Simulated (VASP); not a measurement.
# MgO (Fm-3m) in VASP: a series of runs

Runs on MgO. Level: PBE. Tasks: single point.

Everything below comes from runs of VASP 6.6.1. Logs are shortened: lines on timing, memory, paths and dates and some standing lists are left out, and cuts for length are marked.

### Step 1. The cell of the first run

The structure is cubic, space group Fm-3m (No. 225). Conventional cell: a = 4.337 Å, b = 4.337 Å, c = 4.337 Å, α = 90.00°, β = 90.00°, γ = 90.00°. Within 2.9 Å of Mg (site symmetry m-3m) lie 6 O at 2.17 Å. Within 2.9 Å of O (site symmetry m-3m) lie 6 Mg at 2.17 Å.

### Step 2. Single point, PBE (10.20 Å³/atom)

Contents of INCAR:

```
SYSTEM = MgO
PREC = Accurate
ENCUT = 600
EDIFF = 1E-6
ISMEAR = 0
SIGMA = 0.02
LREAL = .False.
LASPH = .True.
NELM = 120
ALGO = Normal
ISIF = 2
LWAVE = .False.
LCHARG = .True.
GGA = PE
LELF = .True.
LVHAR = .True.
NBANDS = 11
GGA_COMPAT = .False.
```

Contents of KPOINTS:

```
regular mesh
0
Gamma
  14 14 14
  0 0 0
```

Contents of POSCAR:

```
MgO
1.0
    0.0000000000      2.1685569029      2.1685569029
    2.1685569029      0.0000000000      2.1685569029
    2.1685569029      2.1685569029      0.0000000000
Mg O
1 1
Direct
    0.0000000000      0.0000000000      0.0000000000
    0.5000000000      0.5000000000      0.5000000000
```

Potentials or basis: VASP PAW PBE potentials, release 64 (Mg, O).

Started as:

```console
$ cat potpaw_PBE.64/Mg/POTCAR potpaw_PBE.64/O/POTCAR > POTCAR
$ mpirun -np 1 vasp_std > vasp.out
```

OUTCAR:

```text
SYSTEM = MgO
   PREC = Accurate
   ENCUT = 600
   EDIFF = 1E-6
   ISMEAR = 0
   LREAL = .False.
   LASPH = .True.
   NELM = 120
   ISIF = 2
   GGA = PE

 ion  position               nearest neighbor table
   1  0.000  0.000  0.000-   2 2.17   2 2.17   2 2.17   2 2.17   2 2.17   2 2.17
   2  0.500  0.500  0.500-   1 2.17   1 2.17   1 2.17   1 2.17   1 2.17   1 2.17

  LATTYP: Found a face centered cubic cell.
 ALAT       =     4.3371138058

  Lattice vectors:

 A1 = (   0.0000000000,   2.1685569029,   2.1685569029)
 A2 = (   2.1685569029,   0.0000000000,   2.1685569029)
 A3 = (   2.1685569029,   2.1685569029,   0.0000000000)

Analysis of symmetry for initial positions (statically):
=====================================================================
 Subroutine PRICEL returns:
 Original cell was already a primitive cell.

 Routine SETGRP: Setting up the symmetry group for a
 face centered cubic supercell.

 Subroutine GETGRP returns: Found 48 space group operations
 (whereof 48 operations were pure point group operations)
 out of a pool of 48 trial point group operations.

The static configuration has the point symmetry O_h .

Analysis of symmetry for dynamics (positions and initial velocities):
=====================================================================
 Subroutine PRICEL returns:
 Original cell was already a primitive cell.

 Routine SETGRP: Setting up the symmetry group for a
 face centered cubic supercell.

 Subroutine GETGRP returns: Found 48 space group operations
 (whereof 48 operations were pure point group operations)
 out of a pool of 48 trial point group operations.

The dynamic configuration has the point symmetry O_h .

 Subroutine INISYM returns: Found 48 space group operations
 (whereof 48 operations are pure point group operations),
 and found     1 'primitive' translations

----------------------------------------------------------------------------------------

                                     Primitive cell

  volume of cell :      20.3959

  direct lattice vectors                    reciprocal lattice vectors
     0.000000000  2.168556903  2.168556903    -0.230568079  0.230568079  0.230568079
     2.168556903  0.000000000  2.168556903     0.230568079 -0.230568079  0.230568079
     2.168556903  2.168556903  0.000000000     0.230568079  0.230568079 -0.230568079

  length of vectors
     3.066802583  3.066802583  3.066802583     0.399355628  0.399355628  0.399355628

  position of ions in fractional coordinates (direct lattice)
     0.000000000  0.000000000  0.000000000
     0.500000000  0.500000000  0.500000000

  ion indices of the primitive-cell ions
   primitive index   ion index
                 1           1
                 2           2

----------------------------------------------------------------------------------------

 KPOINTS: regular mesh

Automatic generation of k-mesh.
 Grid dimensions read from file:
 generate k-points for:   14   14   14

 Generating k-lattice:

  Cartesian coordinates                     Fractional coordinates (reciprocal lattice)
    -0.016469149  0.016469149  0.016469149     0.071428571  0.000000000  0.000000000
     0.016469149 -0.016469149  0.016469149     0.000000000  0.071428571  0.000000000
     0.016469149  0.016469149 -0.016469149     0.000000000  0.000000000  0.071428571

  Length of vectors
     0.028525402  0.028525402  0.028525402

  Shift w.r.t. Gamma in fractional coordinates (k-lattice)
     0.000000000  0.000000000  0.000000000

 Subroutine IBZKPT returns following result:
 ===========================================

 Found    104 irreducible k-points:

 Following reciprocal coordinates:
            Coordinates               Weight
  0.000000  0.000000  0.000000      1.000000
  0.071429  0.000000  0.000000      8.000000
  0.142857  0.000000  0.000000      8.000000
  0.214286  0.000000  0.000000      8.000000
  0.285714  0.000000  0.000000      8.000000
  0.357143  0.000000  0.000000      8.000000
[... 16 lines left out ...]
  0.214286  0.142857  0.000000     24.000000
  0.285714  0.142857  0.000000     24.000000
 [... further k-points ...]
   k-points           NKPTS =    104   k-points in BZ     NKDIM =    104   number of bands    NBANDS=     11
   number of dos      NEDOS =    301   number of ions     NIONS =      2
   total plane-waves  NPLWV =  21952
   dimension x,y,z NGX =    28 NGY =   28 NGZ =   28
   dimension x,y,z NGXF=    56 NGYF=   56 NGZF=   56
   ions per type =               1   1
   NGX,Y,Z   is equivalent  to a cutoff of  15.18, 15.18, 15.18 a.u.
   NGXF,Y,Z  is equivalent  to a cutoff of  30.36, 30.36, 30.36 a.u.
 SYSTEM =  MgO
   PREC   = accura    normal or accurate (medium, high low for compatibility)
   ISTART =      0    job   : 0-new  1-cont  2-samecut
   ICHARG =      2    charge: 1-file 2-atom 10-const
   ISPIN  =      1    spin polarized calculation?
   LNONCOLLINEAR =      F non collinear calculations
   LSORBIT =      F    spin-orbit coupling
   LASPH  =      T    aspherical Exc in radial PAW
   ENCUT  =  600.0 eV  44.10 Ry    6.64 a.u.   6.13  6.13  6.13*2*pi/ulx,y,z
   NELM   =    120;   NELMIN=  2; NELMDL= -5     # of ELM steps
   EDIFF  = 0.1E-05   stopping-criterion for ELM
   LREAL  =      F    real-space projection
   EDIFFG = 0.1E-04   stopping-criterion for IOM
   NSW    =      0    number of steps for IOM
   IBRION =     -1    ionic relax: 0-MD 1-quasi-New 2-CG
   NFREE  =      0    steps in history (QN), initial steepest desc. (CG)
   ISIF   =      2    stress and relaxation
   ISYM   =      2    0-nonsym 1-usesym 2-fastsym
   POTIM  = 0.5000    time-step for ionic-motion
   TEBEG  =    0.0;   TEEND  =   0.0 temperature during run
   PSTRESS=    0.0 pullay stress
   NELECT =       8.0000    total number of electrons
   NUPDOWN=      -1.0000    fix difference up-down
   EMIN   =  10.00;   EMAX   =-10.00  energy-range for DOS
   EFERMI =   0.00;   METHOD = LEGACY
   ISMEAR =     0;   SIGMA  =   0.02  broadening in eV -4-tet -1-fermi 0-gaus
   EFERMI_NEDOS =   21; number of points for ismear=-14 and -15
   IALGO  =     38    algorithm
   IMIX   =      4    mixing-type and parameters
     AMIX     =   0.40;   BMIX     =  1.00
     AMIX_MAG =   1.60;   BMIX_MAG =  1.00
  volume/ion in A,a.u.               =      10.20        68.82
  Fermi-wavevector in a.u.,A,eV,Ry     =   1.198369  2.264590 19.539177  1.436089
  Thomas-Fermi vector in A             =   2.334260
   LORBIT       =      0    0 simple, 1 ext, 2 COOP (PROOUT), +10 PAW based schemes
   GGA     = PE    functional components
   LHFCALC =     F    Hartree Fock is set to
   AEXX    =    0.0000 exact exchange contribution
   IVDW    =     0    specifies the selected vdW correction
   LEPSILON=     F    determine dielectric tensor
   LRPA    =     F    only Hartree local field effects (RPA)
 non-spin polarized calculation
 Gauss-broadening in eV      SIGMA  =   0.02
  energy-cutoff  :      600.00
  volume of cell :       20.40
 maximum number of plane-waves:       701
 NGX is ok and might be reduce to    28

 number of electron       8.0000001 magnetization

 Free energy of the ion-electron system (eV)
  ---------------------------------------------------
  ext. energy  EPLUGINS =         0.00000000
  ---------------------------------------------------
  free energy    TOTEN  =       -11.88145520 eV

  energy without entropy =      -11.88145520  energy(sigma->0) =      -11.88145520

 E-fermi :   2.7020     XC(G=0): -10.6706

 val. band max:        2.5568073215   @ k =   0.0000   0.0000   0.0000
 cond. band min:       6.4760732270   @ k =   0.0000   0.0000   0.0000
 fundamental gap:      3.9192659055
 Fermi energy:         2.7019608094

 k-point     1 :       0.0000    0.0000    0.0000
  band No.  band energies     occupation
      1     -14.2802      2.00000
      2       2.5568      2.00000
      3       2.5568      2.00000
      4       2.5568      2.00000
      5       6.4761      0.00000
      6      17.8584      0.00000
      7      17.8584      0.00000
      8      17.8584      0.00000
      9      21.5491      0.00000
     10      23.2264      0.00000
     11      23.2264      0.00000

 k-point     2 :       0.0714    0.0000    0.0000
  band No.  band energies     occupation
      1     -14.2337      2.00000
      2       2.2064      2.00000
      3       2.5270      2.00000
      4       2.5270      2.00000
      5       6.8284      0.00000
      6      17.1181      0.00000
      7      17.9685      0.00000
      8      17.9685      0.00000
      9      22.4690      0.00000
     10      22.6793      0.00000
     11      22.6793      0.00000

 k-point     3 :       0.1429    0.0000    0.0000
  band No.  band energies     occupation
      1     -14.1003      2.00000
      2       1.4137      2.00000
      3       2.4441      2.00000
      4       2.4441      2.00000
      5       7.6161      0.00000
      6      15.9123      0.00000
      7      18.2376      0.00000
      8      18.2376      0.00000
      9      21.9513      0.00000
     10      21.9513      0.00000
     11      23.5138      0.00000

 k-point     4 :       0.2143    0.0000    0.0000
  band No.  band energies     occupation
      1     -13.8988      2.00000
      2       0.5023      2.00000
      3       2.3278      2.00000
      4       2.3278      2.00000
      5       8.4826      0.00000
      6      14.9265      0.00000
      7      18.4631      0.00000
      8      18.4631      0.00000
      9      21.6502      0.00000
     10      21.6502      0.00000
     11      23.3576      0.00000
[... 239 lines left out ...]
 k-point    22 :       0.1429    0.1429    0.0000
  band No.  band energies     occupation
      1     -14.0436      2.00000
      2       1.3345      2.00000
      3       2.2912      2.00000
      4       2.2912      2.00000
      5       7.9768      0.00000
      6      15.4260      0.00000
      7      18.3478      0.00000
      8      18.3478      0.00000
      9      19.8634      0.00000
     10      23.8159      0.00000
     11      25.2798      0.00000

 k-point    23 :       0.2143    0.1429    0.0000
  band No.  band energies     occupation
      1     -13.8974      2.00000
      2       0.7608      2.00000
      3       2.1629      2.00000
      4       2.1655      2.00000
      5       8.6663      0.00000
      6      14.6716      0.00000
      7      18.3180      0.00000
      8      18.5760      0.00000
      9      19.2962      0.00000
     10      23.8059      0.00000
     11      25.7594      0.00000

 k-point    24 :       0.2857    0.1429    0.0000
  band No.  band energies     occupation
      1     -13.6982      2.00000
      2       0.0753      2.00000
      3       1.9943      2.00000
      4       2.0347      2.00000
      5       9.4416      0.00000
      6      14.0708      0.00000
      7      17.6127      0.00000
      8      18.7126      0.00000
      9      19.7664      0.00000
     10      23.8113      0.00000
     11      25.5081      0.00000

 [... further k-points ...]
[... 5 lines left out ...]
  --------------------------------------------------------------------------------------
  -------------------------------------------------------------------------------------
  Total       -1.1061903     -1.1061903     -1.1061903      0.0000000      0.0000000      0.0000000
  in kB      -86.8956354    -86.8956354    -86.8956354      0.0000000      0.0000000      0.0000000
  external PRESSURE =     -86.8956354 kB  Pullay stress =       0.0000000 kB

 VOLUME and BASIS-vectors are now :
 -----------------------------------------------------------------------------
  energy-cutoff  :      600.00
  volume of cell :       20.40
      direct lattice vectors                 reciprocal lattice vectors
     0.000000000  2.168556903  2.168556903    -0.230568079  0.230568079  0.230568079
     2.168556903  0.000000000  2.168556903     0.230568079 -0.230568079  0.230568079
     2.168556903  2.168556903  0.000000000     0.230568079  0.230568079 -0.230568079

 POSITION                                       TOTAL-FORCE (eV/Angst)
 -----------------------------------------------------------------------------------
      0.00000      0.00000      0.00000         0.000000     -0.000000     -0.000000
      2.16856      2.16856      2.16856        -0.000000      0.000000      0.000000
 -----------------------------------------------------------------------------------
    total drift:                                0.000000      0.000000      0.000000

  FREE ENERGIE OF THE ION-ELECTRON SYSTEM (eV)
  ---------------------------------------------------
  free  energy   TOTEN  =       -11.8814551997 eV

  energy  without entropy=      -11.8814551997  energy(sigma->0) =      -11.88145520
```

Wall time 53 s (1 thread of Intel Xeon 8481C, shared host); peak memory 0.17 GiB.

Results:

```yaml
Free_energy: -11.8815 eV
Pressure: -8.7 GPa
Band_gap_on_the_k_mesh: 3.92 eV
```

Levels at points of the mesh, in eV from the valence-band top:
```
           k point  band 2  band 3  band 4  band 5  band 6  band 7
(0.00, 0.00, 0.00)    0.00    0.00    0.00    3.92   15.30   15.30
(0.50, 0.00, 0.00)   -4.25   -0.56   -0.56    7.35   11.62   15.42
(0.50, 0.50, 0.00)   -3.73   -1.23   -1.23    9.00    9.05   12.19
```

Caveat: the cell stands under tension.

(Continued in part 2 of 2.)
